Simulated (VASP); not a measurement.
# Hf (Fd-3m) in VASP: further runs

Runs on Hf. Level: r2SCAN. Tasks: single point.

Program: VASP 6.6.1. These are calculated values, not measurements. Logs are shortened: lines on timing, memory, paths and dates and some standing lists are left out, and cuts for length are marked.

**1. The cell of the first run**

The structure is cubic, space group Fd-3m (No. 227). The conventional cell has a = 6.382 Å, b = 6.382 Å, c = 6.382 Å, α = 90.00°, β = 90.00°, γ = 90.00°. Within 3.6 Å of Hf (site symmetry -43m) lie 4 Hf at 2.76 Å.

This isn't the form of Hf at room conditions, which is hcp.

**2. Single point, r2SCAN (32.50 Å³/atom)**

File POSCAR:

```
Hf
1.0
    0.0000000000      3.1911520464      3.1911520464
    3.1911520464      0.0000000000      3.1911520464
    3.1911520464      3.1911520464      0.0000000000
Hf
2
Direct
    0.1250000000      0.1250000000      0.1250000000
    0.8750000000      0.8750000000      0.8750000000
```

File INCAR.step1:

```
PREC = Accurate ; ENCUT = 520
ISMEAR = -1 ; SIGMA = 0.1
LREAL = False ; LASPH = True
NELM = 60 ; NBANDS = 17
GGA = PE ; ALGO = Normal
EDIFF = 1E-4 ; LWAVE = True
LCHARG = False
```

File INCAR.step2:

```
PREC = Accurate ; ENCUT = 520
EDIFF = 1E-6 ; ISMEAR = -1
SIGMA = 0.1 ; LREAL = False
LASPH = True ; NELM = 60
ALGO = Normal ; ISIF = 2
LWAVE = False ; LCHARG = True
METAGGA = R2SCAN ; LMIXTAU = True
LELF = True ; LVHAR = True
NBANDS = 17 ; ISTART = 1
```

File KPOINTS:

```
Automatic mesh
0
Gamma
  10 10 10
```

Potentials or basis: VASP PAW PBE potentials, release 64 (Hf_pv).

Command:

```
cat potpaw_PBE.64/Hf_pv/POTCAR > POTCAR
cp INCAR.step1 INCAR
mpirun -np 1 vasp_std > vasp.out
cp INCAR.step2 INCAR
mpirun -np 1 vasp_std > vasp.out
```

OUTCAR:

```text
PREC = Accurate
   ENCUT = 520
   EDIFF = 1E-6
   ISMEAR = -1
   LREAL = False
   LASPH = True
   NELM = 60
   ISIF = 2
   METAGGA = R2SCAN
   ISTART = 1

 ion  position               nearest neighbor table
   1  0.125  0.125  0.125-   2 2.76   2 2.76   2 2.76   2 2.76
   2  0.875  0.875  0.875-   1 2.76   1 2.76   1 2.76   1 2.76

  LATTYP: Found a face centered cubic cell.
 ALAT       =     6.3823040928

  Lattice vectors:

 A1 = (   0.0000000000,   3.1911520464,   3.1911520464)
 A2 = (   3.1911520464,   0.0000000000,   3.1911520464)
 A3 = (   3.1911520464,   3.1911520464,   0.0000000000)

Analysis of symmetry for initial positions (statically):
=====================================================================
 Subroutine PRICEL returns:
 Original cell was already a primitive cell.

 Routine SETGRP: Setting up the symmetry group for a
 face centered cubic supercell.

 Subroutine GETGRP returns: Found 48 space group operations
 (whereof 12 operations were pure point group operations)
 out of a pool of 48 trial point group operations.

The static configuration has the point symmetry D_3d.
 The point group associated with its full space group is O_h .

Analysis of symmetry for dynamics (positions and initial velocities):
=====================================================================
 Subroutine PRICEL returns:
 Original cell was already a primitive cell.

 Routine SETGRP: Setting up the symmetry group for a
 face centered cubic supercell.

 Subroutine GETGRP returns: Found 48 space group operations
 (whereof 12 operations were pure point group operations)
 out of a pool of 48 trial point group operations.

The dynamic configuration has the point symmetry D_3d.
 The point group associated with its full space group is O_h .

 Subroutine INISYM returns: Found 48 space group operations
 (whereof 12 operations are pure point group operations),
 and found     1 'primitive' translations

----------------------------------------------------------------------------------------

                                     Primitive cell

  volume of cell :      64.9939

  direct lattice vectors                    reciprocal lattice vectors
     0.000000000  3.191152046  3.191152046    -0.156683227  0.156683227  0.156683227
     3.191152046  0.000000000  3.191152046     0.156683227 -0.156683227  0.156683227
     3.191152046  3.191152046  0.000000000     0.156683227  0.156683227 -0.156683227

  length of vectors
     4.512970504  4.512970504  4.512970504     0.271383310  0.271383310  0.271383310

  position of ions in fractional coordinates (direct lattice)
     0.125000000  0.125000000  0.125000000
     0.875000000  0.875000000  0.875000000

  ion indices of the primitive-cell ions
   primitive index   ion index
                 1           1
                 2           2

----------------------------------------------------------------------------------------

 KPOINTS: Automatic mesh

Automatic generation of k-mesh.
 Grid dimensions read from file:
 generate k-points for:   10   10   10

 Generating k-lattice:

  Cartesian coordinates                     Fractional coordinates (reciprocal lattice)
    -0.015668323  0.015668323  0.015668323     0.100000000  0.000000000  0.000000000
     0.015668323 -0.015668323  0.015668323     0.000000000  0.100000000  0.000000000
     0.015668323  0.015668323 -0.015668323     0.000000000  0.000000000  0.100000000

  Length of vectors
     0.027138331  0.027138331  0.027138331

  Shift w.r.t. Gamma in fractional coordinates (k-lattice)
     0.000000000  0.000000000  0.000000000

 Subroutine IBZKPT returns following result:
 ===========================================

 Found     47 irreducible k-points:

 Following reciprocal coordinates:
            Coordinates               Weight
  0.000000  0.000000  0.000000      1.000000
  0.100000  0.000000  0.000000      8.000000
  0.200000  0.000000  0.000000      8.000000
  0.300000  0.000000  0.000000      8.000000
  0.400000  0.000000  0.000000      8.000000
  0.500000  0.000000  0.000000      4.000000
[... 16 lines left out ...]
  0.300000  0.300000  0.000000      6.000000
  0.400000  0.300000  0.000000     24.000000
 [... further k-points ...]
   k-points           NKPTS =     47   k-points in BZ     NKDIM =     47   number of bands    NBANDS=     17
   number of dos      NEDOS =    301   number of ions     NIONS =      2
   total plane-waves  NPLWV =  46656
   dimension x,y,z NGX =    36 NGY =   36 NGZ =   36
   dimension x,y,z NGXF=    72 NGYF=   72 NGZF=   72
   ions per type =               2
   NGX,Y,Z   is equivalent  to a cutoff of  13.26, 13.26, 13.26 a.u.
   NGXF,Y,Z  is equivalent  to a cutoff of  26.52, 26.52, 26.52 a.u.
 SYSTEM =  unknown system
   PREC   = accura    normal or accurate (medium, high low for compatibility)
   ISTART =      1    job   : 0-new  1-cont  2-samecut
   ICHARG =      0    charge: 1-file 2-atom 10-const
   ISPIN  =      1    spin polarized calculation?
   LNONCOLLINEAR =      F non collinear calculations
   LSORBIT =      F    spin-orbit coupling
   LASPH  =      T    aspherical Exc in radial PAW
   ENCUT  =  520.0 eV  38.22 Ry    6.18 a.u.   8.39  8.39  8.39*2*pi/ulx,y,z
   NELM   =     60;   NELMIN=  2; NELMDL=  0     # of ELM steps
   EDIFF  = 0.1E-05   stopping-criterion for ELM
   LREAL  =      F    real-space projection
   EDIFFG = 0.1E-04   stopping-criterion for IOM
   NSW    =      0    number of steps for IOM
   IBRION =     -1    ionic relax: 0-MD 1-quasi-New 2-CG
   NFREE  =      0    steps in history (QN), initial steepest desc. (CG)
   ISIF   =      2    stress and relaxation
   ISYM   =      2    0-nonsym 1-usesym 2-fastsym
   POTIM  = 0.5000    time-step for ionic-motion
   TEBEG  =    0.0;   TEEND  =   0.0 temperature during run
   PSTRESS=    0.0 pullay stress
   NELECT =      20.0000    total number of electrons
   NUPDOWN=      -1.0000    fix difference up-down
   EMIN   =  10.00;   EMAX   =-10.00  energy-range for DOS
   EFERMI =   0.00;   METHOD = LEGACY
   ISMEAR =    -1;   SIGMA  =   0.10  broadening in eV -4-tet -1-fermi 0-gaus
   EFERMI_NEDOS =   21; number of points for ismear=-14 and -15
   IALGO  =     38    algorithm
   IMIX   =      4    mixing-type and parameters
     AMIX     =   0.40;   BMIX     =  1.00
     AMIX_MAG =   1.60;   BMIX_MAG =  1.00
  volume/ion in A,a.u.               =      32.50       219.30
  Fermi-wavevector in a.u.,A,eV,Ry     =   1.105250  2.088620 16.620583  1.221578
  Thomas-Fermi vector in A             =   2.241735
   LORBIT       =      0    0 simple, 1 ext, 2 COOP (PROOUT), +10 PAW based schemes
   METAGGA = R2SCAN    functional components
   LHFCALC =     F    Hartree Fock is set to
   AEXX    =    0.0000 exact exchange contribution
   IVDW    =     0    specifies the selected vdW correction
   LEPSILON=     F    determine dielectric tensor
   LRPA    =     F    only Hartree local field effects (RPA)
 non-spin polarized calculation
  energy-cutoff  :      520.00
  volume of cell :       64.99
 maximum number of plane-waves:      1807
 NGX is ok and might be reduce to    36

 number of electron      19.9999999 magnetization

 Free energy of the ion-electron system (eV)
  ---------------------------------------------------
  ext. energy  EPLUGINS =         0.00000000
  ---------------------------------------------------
  free energy    TOTEN  =       -84.37874967 eV

  energy without entropy =      -84.23146740  energy(sigma->0) =      -84.30510854

 E-fermi :   1.8665     XC(G=0): -10.0349

 val. band max:        1.8522363921   @ k =  -0.2000   0.3000   0.1000
 cond. band min:       1.8677459751   @ k =   0.2000   0.2000   0.0000
 fundamental gap:      0.0155095830
 Fermi energy:         1.8664717858

 k-point     1 :       0.0000    0.0000    0.0000
  band No.  band energies     occupation
      1     -30.2993      2.00000
      2     -30.2993      2.00000
      3     -30.2993      2.00000
      4     -29.5632      2.00000
      5     -29.5632      2.00000
      6     -29.5632      2.00000
[... 9 lines left out ...]
     16       8.1711      0.00000
     17       8.1711      0.00000

 k-point     2 :       0.1000    0.0000    0.0000
  band No.  band energies     occupation
      1     -30.3079      2.00000
      2     -30.3079      2.00000
      3     -30.2984      2.00000
      4     -29.5658      2.00000
      5     -29.5542      2.00000
      6     -29.5542      2.00000
[... 9 lines left out ...]
     16       8.1294      0.00000
     17       8.1294      0.00000

 k-point     3 :       0.2000    0.0000    0.0000
  band No.  band energies     occupation
      1     -30.3294      2.00000
      2     -30.3294      2.00000
      3     -30.2964      2.00000
      4     -29.5721      2.00000
      5     -29.5314      2.00000
      6     -29.5314      2.00000
[... 9 lines left out ...]
     16       7.9876      0.00000
     17       7.9876      0.00000

 k-point     4 :       0.3000    0.0000    0.0000
  band No.  band energies     occupation
      1     -30.3545      2.00000
      2     -30.3545      2.00000
      3     -30.2945      2.00000
      4     -29.5793      2.00000
      5     -29.5049      2.00000
      6     -29.5049      2.00000
[... 9 lines left out ...]
     16       7.7051      0.00000
     17       7.7051      0.00000
[... 343 lines left out ...]
      1     -30.4134      2.00000
      2     -30.3556      2.00000
      3     -30.2330      2.00000
      4     -29.6402      2.00000
      5     -29.5035      2.00000
      6     -29.4476      2.00000
[... 9 lines left out ...]
     16       6.7204      0.00000
     17       8.3230      0.00000

 k-point    23 :       0.3000    0.3000    0.0000
  band No.  band energies     occupation
      1     -30.4130      2.00000
      2     -30.4130      2.00000
      3     -30.1556      2.00000
      4     -29.7259      2.00000
      5     -29.4433      2.00000
      6     -29.4433      2.00000
[... 9 lines left out ...]
     16       6.2615      0.00000
     17       8.3272      0.00000

 k-point    24 :       0.4000    0.3000    0.0000
  band No.  band energies     occupation
      1     -30.4376      2.00000
      2     -30.4310      2.00000
      3     -30.1119      2.00000
      4     -29.7722      2.00000
      5     -29.4242      2.00000
      6     -29.4187      2.00000
[... 9 lines left out ...]
     16       5.8655      0.00000
     17       8.1345      0.00000

 [... further k-points ...]
[... 5 lines left out ...]
  --------------------------------------------------------------------------------------
  -------------------------------------------------------------------------------------
  Total        0.3680029      0.3680029      0.3680029     -0.0000000      0.0000000     -0.0000000
  in kB        9.0717129      9.0717129      9.0717129     -0.0000000      0.0000000     -0.0000000
  external PRESSURE =       9.0717129 kB  Pullay stress =       0.0000000 kB

 VOLUME and BASIS-vectors are now :
 -----------------------------------------------------------------------------
  energy-cutoff  :      520.00
  volume of cell :       64.99
      direct lattice vectors                 reciprocal lattice vectors
     0.000000000  3.191152046  3.191152046    -0.156683227  0.156683227  0.156683227
     3.191152046  0.000000000  3.191152046     0.156683227 -0.156683227  0.156683227
     3.191152046  3.191152046  0.000000000     0.156683227  0.156683227 -0.156683227

 POSITION                                       TOTAL-FORCE (eV/Angst)
 -----------------------------------------------------------------------------------
      0.79779      0.79779      0.79779         0.000000     -0.000000     -0.000000
      5.58452      5.58452      5.58452        -0.000000      0.000000      0.000000
 -----------------------------------------------------------------------------------
    total drift:                                0.000000      0.000000      0.000000

  FREE ENERGIE OF THE ION-ELECTRON SYSTEM (eV)
  ---------------------------------------------------
  free  energy   TOTEN  =       -84.3787496738 eV

  energy  without entropy=      -84.2314673979  energy(sigma->0) =      -84.30510854
```

It took 96 s on 1 thread of Intel Xeon 6975P-C (Granite Rapids), shared host; peak memory 0.23 GiB.

What came out:

```
Free energy            : -84.3787 eV
Pressure               : 0.9 GPa
Band gap on the k mesh : zero (bands 10 and 11 overlap by 0.65 eV)
```

Caveat: the PAW data sets were made with another functional, which shifts forces and pressure a little; spin-orbit coupling is left out, which moves the levels of the heavy elements.

**3. Single point, r2SCAN (33.85 Å³/atom)**

This run uses another cell than the first one, of 33.85 Å³/atom.

File POSCAR:

```
Hf
1.0
    0.0000000000      3.2348718908      3.2348718908
    3.2348718908      0.0000000000      3.2348718908
    3.2348718908      3.2348718908      0.0000000000
Hf
2
Direct
    0.1250000000      0.1250000000      0.1250000000
    0.8750000000      0.8750000000      0.8750000000
```

Changes to INCAR.step1 since step 2:

```diff
@@ -3,3 +3,3 @@
 LREAL = False ; LASPH = True
-NELM = 60 ; NBANDS = 17
+NELM = 100 ; NBANDS = 17
 GGA = PE ; ALGO = Normal
```

Changes to INCAR.step2 since step 2:

```diff
@@ -3,3 +3,3 @@
 SIGMA = 0.1 ; LREAL = False
-LASPH = True ; NELM = 60
+LASPH = True ; NELM = 100
 ALGO = Normal ; ISIF = 2
```

File KPOINTS:

```
regular mesh
0
Gamma
  10 10 10
```

Potentials or basis: VASP PAW PBE potentials, release 64 (Hf_pv).

Command:

```
cat potpaw_PBE.64/Hf_pv/POTCAR > POTCAR
cp INCAR.step1 INCAR
mpirun -np 1 vasp_std > vasp.out
cp INCAR.step2 INCAR
mpirun -np 1 vasp_std > vasp.out
```

Run time: 1.7 min. Hardware: 1 thread of Intel Xeon 6975P-C (Granite Rapids), shared host; peak memory 0.23 GiB.

It converged, with:

```yaml
Free_energy: -84.3853 eV
Pressure: -0.1 GPa
Band_gap_on_the_k_mesh: zero (bands 10 and 11 overlap by 0.69 eV)
```

Levels at points of the mesh, in eV from the Fermi level:
```tsv
k point	band 6	band 7	band 8	band 9	band 10	band 11	band 12	band 13	band 14	band 15
(0.00, 0.00, 0.00)	-31.50	-5.47	-0.36	-0.36	0.13	0.13	0.13	2.21	2.21	2.21
(0.50, 0.00, 0.00)	-31.43	-3.16	-1.01	-0.34	-0.34	0.00	0.22	0.22	3.25	3.25
(0.50, 0.50, 0.00)	-31.35	-1.43	-1.43	-1.19	-1.19	0.37	0.37	2.27	2.27	3.60
```

Caveat: the PAW data sets were made with another functional, which shifts forces and pressure a little; spin-orbit coupling is left out, which moves the levels of the heavy elements.

**4. Single point, r2SCAN (35.21 Å³/atom)**

This run uses another cell than the first one, of 35.21 Å³/atom.

File POSCAR:

```
Hf
1.0
    0.0000000000      3.2774408763      3.2774408763
    3.2774408763      0.0000000000      3.2774408763
    3.2774408763      3.2774408763      0.0000000000
Hf
2
Direct
    0.1250000000      0.1250000000      0.1250000000
    0.8750000000      0.8750000000      0.8750000000
```

File INCAR.step1:

```
PREC = Accurate
ENCUT = 520
ISMEAR = -1
SIGMA = 0.1
LREAL = False
LASPH = True
NELM = 100
NBANDS = 17
GGA = PE
ALGO = Normal
EDIFF = 1E-4
LWAVE = True
LCHARG = False
```

File INCAR.step2:

```
PREC = Accurate
ENCUT = 520
EDIFF = 1E-6
ISMEAR = -1
SIGMA = 0.1
LREAL = False
LASPH = True
NELM = 100
ALGO = Normal
ISIF = 2
LWAVE = False
LCHARG = True
METAGGA = R2SCAN
LMIXTAU = True
LELF = True
LVHAR = True
NBANDS = 17
ISTART = 1
```

KPOINTS is that of step 3.

Command:

```
cat potpaw_PBE.64/Hf_pv/POTCAR > POTCAR
cp INCAR.step1 INCAR
mpirun -np 1 vasp_std > vasp.out
cp INCAR.step2 INCAR
mpirun -np 1 vasp_std > vasp.out
```

Wall time 88 s (1 thread of Intel Xeon 6975P-C (Granite Rapids), shared host); peak memory 0.24 GiB.

Results (log left out):

| Property | Result |
| --- | --- |
| Free energy | -84.3753 eV |
| Pressure | -1.1 GPa |
| Band gap on the k mesh | zero (bands 10 and 11 overlap by 0.71 eV) |

Levels at points of the mesh, in eV from the Fermi level:
```csv
k point,band 8,band 9,band 10,band 11,band 12,band 13
"(0.00, 0.00, 0.00)",-0.28,-0.28,0.11,0.11,0.11,2.15
"(0.50, 0.00, 0.00)",-0.97,-0.27,-0.27,-0.06,0.22,0.22
"(0.50, 0.50, 0.00)",-1.35,-1.25,-1.25,0.37,0.37,2.26
```

Caveat: the PAW data sets were made with another functional, which shifts forces and pressure a little; spin-orbit coupling is left out, which moves the levels of the heavy elements.

**5. The runs side by side**

| cell | gap on the mesh (eV) | pressure (GPa) |
| --- | --- | --- |
| a = 4.513 Å, angles 60.0°, 2 atoms | none | 0.9 |
| a = 4.575 Å, angles 60.0°, 2 atoms | none | -0.1 |
| a = 4.635 Å, angles 60.0°, 2 atoms | none | -1.1 |

Alike in all rows: task single point; level r2SCAN; potentials or basis VASP PAW PBE potentials, release 64 (Hf_pv); no spin polarisation; k mesh 10 × 10 × 10; cutoff (eV) 520; smearing fermi-dirac 0.1 eV.

Caveats: the PAW data sets were made with another functional, which shifts forces and pressure a little; spin-orbit coupling is left out, which moves the levels of the heavy elements.

Absolute energies hang on the potentials; compare differences alone.

The gap in the log of VASP goes by the Fermi energy; the results here count the filled bands.